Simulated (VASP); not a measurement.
# Zr2O (P4_2/nmc) in VASP: further runs

Zr2O is run at these levels: r2SCAN; tasks: relaxation of cell and atoms.

Program: VASP 6.6.1. These are calculated values, not measurements. Logs are shortened: lines on timing, memory, paths and dates and some standing lists are left out, and cuts for length are marked.

### Step 1. The cell of the first run

Symmetry: P4_2/nmc, No. 137, tetragonal system. The conventional cell has a = 3.339 Å, b = 3.339 Å, c = 10.154 Å, α = 90.00°, β = 90.00°, γ = 90.00°. Within 2.8 Å of Zr (site symmetry 2mm) lie 2 O at 2.10 Å. O (site symmetry -4m2) has 4 Zr at 2.10 Å within 2.8 Å.

### Step 2. Relaxation of cell and atoms, r2SCAN

Input file POSCAR:

```
Zr2O
1.0
    3.3392901555      0.0000000000      0.0000000000
    0.0000000000      3.3392901555      0.0000000000
    0.0000000000      0.0000000000     10.1535783982
Zr O
4 2
Direct
    0.0000000000      0.5000000000      0.1249387378
    0.0000000000      0.5000000000      0.6249387378
    0.5000000000      0.0000000000      0.3750612622
    0.5000000000      0.0000000000      0.8750612622
    0.0000000000      0.0000000000      0.0000000000
    0.5000000000      0.5000000000      0.5000000000
```

Input file INCAR.step1:

```
PREC = Accurate
ENCUT = 600
ISMEAR = 0
SIGMA = 0.1
LREAL = F
LASPH = T
NELM = 80
GGA = PE
ALGO = Normal
EDIFF = 1E-4
LWAVE = T
LCHARG = F
```

Input file INCAR.step2:

```
PREC = Accurate
ENCUT = 600
EDIFF = 1E-6
ISMEAR = 0
SIGMA = 0.1
LREAL = F
LASPH = T
NELM = 80
ALGO = Normal
ISIF = 3
LWAVE = F
LCHARG = F
METAGGA = R2SCAN
LMIXTAU = T
IBRION = 2
NSW = 90
EDIFFG = -0.04
ISTART = 1
```

Input file KPOINTS:

```
Automatic mesh
0
Gamma
  6 6 2
```

Potentials or basis: VASP PAW PBE potentials, release 64 (Zr_sv, O).

The run is started by

```console
> cat potpaw_PBE.64/Zr_sv/POTCAR potpaw_PBE.64/O/POTCAR > POTCAR
> cp INCAR.step1 INCAR
> mpirun -np 1 vasp_std > vasp.out
> cp INCAR.step2 INCAR
> mpirun -np 1 vasp_std > vasp.out
```

OUTCAR:

```text
PREC = Accurate
   ENCUT = 600
   EDIFF = 1E-6
   ISMEAR = 0
   LREAL = F
   LASPH = T
   NELM = 80
   ISIF = 3
   METAGGA = R2SCAN
   IBRION = 2
   NSW = 90
   EDIFFG = -0.04
   ISTART = 1

 ion  position               nearest neighbor table
   1  0.000  0.500  0.125-   5 2.10   5 2.10   4 3.47   4 3.47   4 3.47   4 3.47   3 3.47   3 3.47
                             3 3.47   3 3.47
   2  0.000  0.500  0.625-   6 2.10   6 2.10   3 3.47   3 3.47   3 3.47   3 3.47   4 3.47   4 3.47
                             4 3.47   4 3.47
   3  0.500  0.000  0.375-   6 2.10   6 2.10   2 3.47   2 3.47   2 3.47   2 3.47   1 3.47   1 3.47
                             1 3.47   1 3.47
   4  0.500  0.000  0.875-   5 2.10   5 2.10   1 3.47   1 3.47   1 3.47   1 3.47   2 3.47   2 3.47
                             2 3.47   2 3.47
   5  0.000  0.000  0.000-   1 2.10   4 2.10   1 2.10   4 2.10
   6  0.500  0.500  0.500-   2 2.10   3 2.10   3 2.10   2 2.10

  LATTYP: Found a simple tetragonal cell.
 ALAT       =     3.3392901555
 C/A-ratio  =     3.0406397544

  Lattice vectors:

 A1 = (   3.3392901555,   0.0000000000,   0.0000000000)
 A2 = (   0.0000000000,   3.3392901555,   0.0000000000)
 A3 = (   0.0000000000,   0.0000000000,  10.1535783982)

Analysis of symmetry for initial positions (statically):
=====================================================================
 Subroutine PRICEL returns:
 Original cell was already a primitive cell.

 Routine SETGRP: Setting up the symmetry group for a
 simple tetragonal supercell.

 Subroutine GETGRP returns: Found 16 space group operations
 (whereof  8 operations were pure point group operations)
 out of a pool of 16 trial point group operations.

The static configuration has the point symmetry D_2d.
 The point group associated with its full space group is D_4h.

Analysis of symmetry for dynamics (positions and initial velocities):
=====================================================================
 Subroutine PRICEL returns:
 Original cell was already a primitive cell.

 Routine SETGRP: Setting up the symmetry group for a
 simple tetragonal supercell.

 Subroutine GETGRP returns: Found 16 space group operations
 (whereof  8 operations were pure point group operations)
 out of a pool of 16 trial point group operations.

The dynamic configuration has the point symmetry D_2d.
 The point group associated with its full space group is D_4h.

 Subroutine INISYM returns: Found 16 space group operations
 (whereof  8 operations are pure point group operations),
 and found     1 'primitive' translations

----------------------------------------------------------------------------------------

                                     Primitive cell

  volume of cell :     113.2211

  direct lattice vectors                    reciprocal lattice vectors
     3.339290156  0.000000000  0.000000000     0.299464842  0.000000000  0.000000000
     0.000000000  3.339290156  0.000000000     0.000000000  0.299464842  0.000000000
     0.000000000  0.000000000 10.153578398     0.000000000  0.000000000  0.098487446

  length of vectors
     3.339290156  3.339290156 10.153578398     0.299464842  0.299464842  0.098487446

  position of ions in fractional coordinates (direct lattice)
     0.000000000  0.500000000  0.124938738
     0.000000000  0.500000000  0.624938738
     0.500000000  0.000000000  0.375061262
     0.500000000  0.000000000  0.875061262
     0.000000000  0.000000000  0.000000000
     0.500000000  0.500000000  0.500000000

  ion indices of the primitive-cell ions
   primitive index   ion index
                 1           1
                 2           2
                 3           3
                 4           4
                 5           5
                 6           6

----------------------------------------------------------------------------------------

 KPOINTS: Automatic mesh

Automatic generation of k-mesh.
 Grid dimensions read from file:
 generate k-points for:    6    6    2

 Generating k-lattice:

  Cartesian coordinates                     Fractional coordinates (reciprocal lattice)
     0.049910807  0.000000000  0.000000000     0.166666667  0.000000000  0.000000000
     0.000000000  0.049910807  0.000000000     0.000000000  0.166666667  0.000000000
     0.000000000  0.000000000  0.049243723     0.000000000  0.000000000  0.500000000

  Length of vectors
     0.049910807  0.049910807  0.049243723

  Shift w.r.t. Gamma in fractional coordinates (k-lattice)
     0.000000000  0.000000000  0.000000000

 Subroutine IBZKPT returns following result:
 ===========================================

 Found     20 irreducible k-points:

 Following reciprocal coordinates:
            Coordinates               Weight
  0.000000  0.000000  0.000000      1.000000
  0.166667  0.000000  0.000000      4.000000
  0.333333  0.000000  0.000000      4.000000
  0.500000  0.000000  0.000000      2.000000
  0.166667  0.166667  0.000000      4.000000
  0.333333  0.166667  0.000000      8.000000
[... 12 lines left out ...]
  0.500000  0.333333  0.500000      4.000000
  0.500000  0.500000  0.500000      1.000000
   k-points           NKPTS =     20   k-points in BZ     NKDIM =     20   number of bands    NBANDS=     36
   number of dos      NEDOS =    301   number of ions     NIONS =      6
   total plane-waves  NPLWV =  65856
   dimension x,y,z NGX =    28 NGY =   28 NGZ =   84
   dimension x,y,z NGXF=    56 NGYF=   56 NGZF=  168
   ions per type =               4   2
   NGX,Y,Z   is equivalent  to a cutoff of  13.94, 13.94, 13.75 a.u.
   NGXF,Y,Z  is equivalent  to a cutoff of  27.88, 27.88, 27.51 a.u.
 SYSTEM =  unknown system
   PREC   = accura    normal or accurate (medium, high low for compatibility)
   ISTART =      1    job   : 0-new  1-cont  2-samecut
   ICHARG =      0    charge: 1-file 2-atom 10-const
   ISPIN  =      1    spin polarized calculation?
   LNONCOLLINEAR =      F non collinear calculations
   LSORBIT =      F    spin-orbit coupling
   LASPH  =      T    aspherical Exc in radial PAW
   ENCUT  =  600.0 eV  44.10 Ry    6.64 a.u.   6.67  6.67 20.28*2*pi/ulx,y,z
   NELM   =     80;   NELMIN=  2; NELMDL=  0     # of ELM steps
   EDIFF  = 0.1E-05   stopping-criterion for ELM
   LREAL  =      F    real-space projection
   EDIFFG = -.4E-01   stopping-criterion for IOM
   NSW    =     90    number of steps for IOM
   IBRION =      2    ionic relax: 0-MD 1-quasi-New 2-CG
   NFREE  =      1    steps in history (QN), initial steepest desc. (CG)
   ISIF   =      3    stress and relaxation
   ISYM   =      2    0-nonsym 1-usesym 2-fastsym
   POTIM  = 0.5000    time-step for ionic-motion
   TEBEG  =    0.0;   TEEND  =   0.0 temperature during run
   PSTRESS=    0.0 pullay stress
   NELECT =      60.0000    total number of electrons
   NUPDOWN=      -1.0000    fix difference up-down
   EMIN   =  10.00;   EMAX   =-10.00  energy-range for DOS
   EFERMI =   0.00;   METHOD = LEGACY
   ISMEAR =     0;   SIGMA  =   0.10  broadening in eV -4-tet -1-fermi 0-gaus
   EFERMI_NEDOS =   21; number of points for ismear=-14 and -15
   IALGO  =     38    algorithm
   IMIX   =      4    mixing-type and parameters
     AMIX     =   0.40;   BMIX     =  1.00
     AMIX_MAG =   1.60;   BMIX_MAG =  1.00
  volume/ion in A,a.u.               =      18.87       127.34
  Fermi-wavevector in a.u.,A,eV,Ry     =   1.324797  2.503504 23.879420  1.755088
  Thomas-Fermi vector in A             =   2.454305
   LORBIT       =      0    0 simple, 1 ext, 2 COOP (PROOUT), +10 PAW based schemes
   METAGGA = R2SCAN    functional components
   LHFCALC =     F    Hartree Fock is set to
   AEXX    =    0.0000 exact exchange contribution
   IVDW    =     0    specifies the selected vdW correction
   LEPSILON=     F    determine dielectric tensor
   LRPA    =     F    only Hartree local field effects (RPA)
 conjugate gradient relaxation of ions
 non-spin polarized calculation
 Gauss-broadening in eV      SIGMA  =   0.10
  energy-cutoff  :      600.00
  volume of cell :      113.22
 maximum number of plane-waves:      3801
 NGX is ok and might be reduce to    28

--------------------------------------- Ionic step        1  -------------------------------------------

 number of electron      60.0000002 magnetization

 Free energy of the ion-electron system (eV)
  ---------------------------------------------------
  ext. energy  EPLUGINS =         0.00000000
  ---------------------------------------------------
  free energy    TOTEN  =      -113.61166627 eV

  energy without entropy =     -113.58029347  energy(sigma->0) =     -113.59597987

------------------------ aborting loop because EDIFF is reached ----------------------------------------

  FORCE on cell =-STRESS in cart. coord.  units (eV):
  Direction    XX          YY          ZZ          XY          YZ          ZX
  --------------------------------------------------------------------------------------
  -------------------------------------------------------------------------------------
  Total       -0.1509691     -0.1509691     -0.1430508      0.0000000     -0.0000000      0.0000000
  in kB       -2.1363437     -2.1363437     -2.0242938      0.0000000     -0.0000000      0.0000000
  external PRESSURE =      -2.0989938 kB  Pullay stress =       0.0000000 kB
[... 185 lines left out ...]
  energy  without entropy=     -113.5860411561  energy(sigma->0) =     -113.60067462

--------------------------------------- Ionic step        6  -------------------------------------------

 number of electron      60.0000005 magnetization

 Free energy of the ion-electron system (eV)
  ---------------------------------------------------
  ext. energy  EPLUGINS =         0.00000000
  ---------------------------------------------------
  free energy    TOTEN  =      -113.61612330 eV

  energy without entropy =     -113.58706252  energy(sigma->0) =     -113.60159291

 E-fermi :   8.0947     XC(G=0): -11.6543

 val. band max:        8.0772764838   @ k =   0.5000   0.1667   0.5000
 cond. band min:       8.0987821758   @ k =   0.5000   0.0000   0.5000
 fundamental gap:      0.0215056920
 Fermi energy:         8.0946819556

 k-point     1 :       0.0000    0.0000    0.0000
  band No.  band energies     occupation
      1     -42.7073      2.00000
      2     -42.6670      2.00000
      3     -42.6575      2.00000
      4     -42.6168      2.00000
      5     -20.6457      2.00000
      6     -20.4304      2.00000
[... 802 lines left out ...]
  FREE ENERGIE OF THE ION-ELECTRON SYSTEM (eV)
  ---------------------------------------------------
  free  energy   TOTEN  =      -113.6161232980 eV

  energy  without entropy=     -113.5870625218  energy(sigma->0) =     -113.60159291

 reached required accuracy - stopping structural energy minimisation
```

It took 16 min on 1 thread of AMD EPYC 9R45 (Zen 5), shared host; peak memory 0.29 GiB.

Results:

```
Free energy                           : -113.6161 eV
Relaxed volume                        : 18.73 Å³/atom
Relaxed cell                          : a = 3.323 Å, b = 3.323 Å, c = 10.178 Å, α = 90.00°, β = 90.00°, γ = 90.00°
Space group after relaxing (to 0.1 Å) : P4_2/nmc (No. 137)
Energy gained by relaxing             : 0.7 meV/atom
Ionic steps                           : 6
Pressure after relaxing               : -0.1 GPa
Largest force after relaxing          : 0.014 eV/Å
Band gap on the k mesh                : zero (bands 30 and 31 overlap by 0.36 eV)
```

Forces in eV/Å, atoms in the order of the input:
```
Zr   0.000  0.000 -0.014
Zr   0.000  0.000 -0.014
Zr   0.000  0.000  0.014
Zr   0.000  0.000  0.014
O    0.000  0.000  0.000
O    0.000  0.000  0.000
```

Stress tensor (GPa, compression positive):
```
-0.14  0.00  0.00
 0.00 -0.14  0.00
 0.00  0.00  0.07
```

Step by step:
```csv
step,energy change (eV),largest force (eV/Å),pressure (GPa),volume (Å³)
1,0.0000,0.1097,-0.21,113.22
2,-0.0022,0.0719,0.03,112.82
3,-0.0029,0.0296,0.27,112.39
4,-0.0036,0.0466,-0.32,112.63
5,-0.0036,0.0287,-0.18,112.57
6,-0.0045,0.0145,-0.07,112.37
```

Final structure:
```xyz
6
Lattice="3.3228 0.0000 0.0000 0.0000 3.3228 0.0000 0.0000 0.0000 10.1777" Properties=species:S:1:pos:R:3 pbc="T T T"
Zr    3.3228    1.6614    1.2879
Zr    3.3228    1.6614    6.3768
Zr    1.6614    3.3228    3.8009
Zr    1.6614    3.3228    8.8898
O     3.3228    0.0000    0.0000
O     1.6614    1.6614    5.0889
```

Caveat: the PAW data sets were made with another functional, which shifts forces and pressure a little.

### Step 3. Relaxation of cell and atoms, r2SCAN

This run uses another cell than the first one, of 18.79 Å³/atom.

Input file POSCAR:

```
Zr2O
1.0
    3.3363692053      0.0000000000      0.0000000000
    0.0000000000      3.3363692053      0.0000000000
    0.0000000000      0.0000000000     10.1307906608
Zr O
4 2
Direct
    0.0000000000      0.5000000000      0.1254339891
    0.0000000000      0.5000000000      0.6254339891
    0.5000000000      0.0000000000      0.3745660109
    0.5000000000      0.0000000000      0.8745660109
    0.0000000000      0.0000000000      0.0000000000
    0.5000000000      0.5000000000      0.5000000000
```

Input file INCAR.step1:

```
PREC = Accurate ; ENCUT = 600
ISMEAR = 0 ; SIGMA = 0.1
LREAL = F ; LASPH = T
NELM = 80 ; GGA = PE
ALGO = Normal ; EDIFF = 1E-4
LWAVE = T ; LCHARG = F
KPAR = 4
```

Input file INCAR.step2:

```
PREC = Accurate ; ENCUT = 600
EDIFF = 1E-7 ; ISMEAR = 0
SIGMA = 0.1 ; LREAL = F
LASPH = T ; NELM = 80
ALGO = Normal ; ISIF = 3
LWAVE = F ; LCHARG = F
METAGGA = R2SCAN ; LMIXTAU = T
IBRION = 2 ; NSW = 100
EDIFFG = -0.01 ; ISTART = 1
KPAR = 4
```

Input file KPOINTS:

```
Automatic mesh
0
Gamma
  12 12 4
```

Potentials or basis: VASP PAW PBE potentials, release 64 (Zr_sv, O).

The run is started by

```console
> cat potpaw_PBE.64/Zr_sv/POTCAR potpaw_PBE.64/O/POTCAR > POTCAR
> cp INCAR.step1 INCAR
> mpirun -np 4 vasp_std > vasp.out
> cp INCAR.step2 INCAR
> mpirun -np 4 vasp_std > vasp.out
```

Run time: 21 min. Hardware: 4 MPI ranks of Intel Xeon 6975P-C (Granite Rapids), shared host; peak memory 0.49 GiB.

The run converged. Its results:

```
Free energy                           : -113.5878 eV
Relaxed volume                        : 18.71 Å³/atom
Relaxed cell                          : a = 3.312 Å, b = 3.312 Å, c = 10.236 Å, α = 90.00°, β = 90.00°, γ = 90.00°
Space group after relaxing (to 0.1 Å) : P4_2/nmc (No. 137)
Energy gained by relaxing             : 1.3 meV/atom
Ionic steps                           : 7
Pressure after relaxing               : 0.0 GPa
Largest force after relaxing          : 0.005 eV/Å
Band gap on the k mesh                : zero (bands 30 and 31 overlap by 0.32 eV)
```

Forces in eV/Å, atoms in the order of the input:
```
Zr   0.000  0.000  0.005
Zr   0.000  0.000  0.005
Zr   0.000  0.000 -0.005
Zr   0.000  0.000 -0.005
O    0.000  0.000  0.000
O    0.000  0.000  0.000
```

Step by step:
```csv
step,energy change (eV),largest force (eV/Å),pressure (GPa),volume (Å³)
1,0.0000,0.0568,0.14,112.77
2,-0.0045,0.0234,-0.42,113.04
3,-0.0051,0.0043,-0.72,113.18
4,-0.0070,0.0450,-0.08,112.55
5,-0.0070,0.0477,-0.04,112.51
6,-0.0073,0.0342,-0.02,112.44
7,-0.0075,0.0049,0.05,112.28
```

Final structure:
```cif
data_structure
_symmetry_space_group_name_H-M 'P 1'
_symmetry_Int_Tables_number 1
_cell_length_a 3.3119
_cell_length_b 3.3119
_cell_length_c 10.2362
_cell_angle_alpha 90.000
_cell_angle_beta 90.000
_cell_angle_gamma 90.000
_cell_volume 112.28
loop_
_atom_site_label
_atom_site_type_symbol
_atom_site_fract_x
_atom_site_fract_y
_atom_site_fract_z
_atom_site_occupancy
Zr1 Zr 0.00000 0.50000 0.12646 1
Zr2 Zr 0.00000 0.50000 0.62646 1
Zr3 Zr 0.50000 0.00000 0.37354 1
Zr4 Zr 0.50000 0.00000 0.87354 1
O1 O 0.00000 0.00000 0.00000 1
O2 O 0.50000 0.50000 0.50000 1
```

Levels at points of the mesh, in eV from the Fermi level:
```
           k point  band 27  band 28  band 29  band 30  band 31  band 32  band 33  band 34
(0.00, 0.00, 0.00)    -2.68    -1.95    -0.51    -0.18     0.57     2.17     2.21     2.21
(0.50, 0.00, 0.00)    -1.11    -1.11     0.08     0.08     1.54     1.54     1.83     1.83
(0.50, 0.50, 0.00)    -0.75    -0.75    -0.40    -0.40    -0.23    -0.23     1.19     1.19
(0.00, 0.00, 0.50)    -2.05    -2.05    -0.50    -0.50     1.31     1.31     2.27     2.27
(0.50, 0.00, 0.50)    -1.03    -1.03    -0.05    -0.05     1.41     1.41     1.84     1.84
(0.50, 0.50, 0.50)    -0.57    -0.57    -0.57    -0.57    -0.24    -0.24     1.19     1.19
```

Caveat: the PAW data sets were made with another functional, which shifts forces and pressure a little.

The gap in the log of VASP goes by the Fermi energy; the results here count the filled bands.